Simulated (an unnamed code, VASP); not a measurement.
**One calculation of PdPtSe2, two programs**

```
CELL_PARAMETERS angstrom
3.76772 0.00000 0.00000
-1.88386 3.26294 0.00000
0.00000 0.00000 7.27390
ATOMIC_POSITIONS crystal
Pd 0.66667 0.33333 0.31403
Pt 0.00000 0.00000 0.55736
Se 0.66667 0.33333 0.71550
Se 0.00000 0.00000 0.15497
```

Alike in both runs: functional PBE; k mesh 5 × 5 × 2; occupations gaussian, width 0.15 eV; no spin polarisation.

The unnamed code relaxed the structure, and its values are those at the end. VASP's run is a single point on that final structure, the one shown.

|  | VASP | unnamed code |
| --- | --- | --- |
| version | VASP 6.6.1 | unnamed code |
| potentials or method | VASP PAW PBE potentials, release 64 (Pd, Pt, Se) | scalar-relativistic, plane waves, PAW |
| plane-wave cutoff (eV) | 500 | 420 |
| valence electrons in the cell | 32 | 68 |

The unnamed code gave:

```
gap on the k mesh at the Fermi level (eV) : none
pressure (GPa)                            : 0.0
rms of the force components (eV/Å)        : 0.002
```

Problem. Estimate VASP's values.

Solution. gap on the k mesh at the Fermi level (eV): none; pressure (GPa): 0.0; rms of the force components (eV/Å): 0.006.

A gap of «none» marks a metal or a gap that the smearing closes. With one functional, cell and mesh, what is left measures potentials, basis and numerics. VASP's potentials hold 32 valence electrons a cell and the unnamed code's 68, so a difference there can come from the potentials and not from the codes.

The k mesh is coarse, so the values compare programs but aren't converged. Spin-orbit coupling is off throughout.

Cost of the runs:

- unnamed code: 19 s of wall time on 1 thread of an AMD EPYC 9R45 (Zen 5), started by `dft run input.yaml --threads 1 --pin off --max-ram 2560MiB --backend cpu --events-out ev --progress --plain --runs-dir out`.

Each run was timed once on a shared host, so it is rough. The unnamed code's time covers its whole relaxation, of 11 steps. The unnamed code was a development build. These times show the scale of the cost.
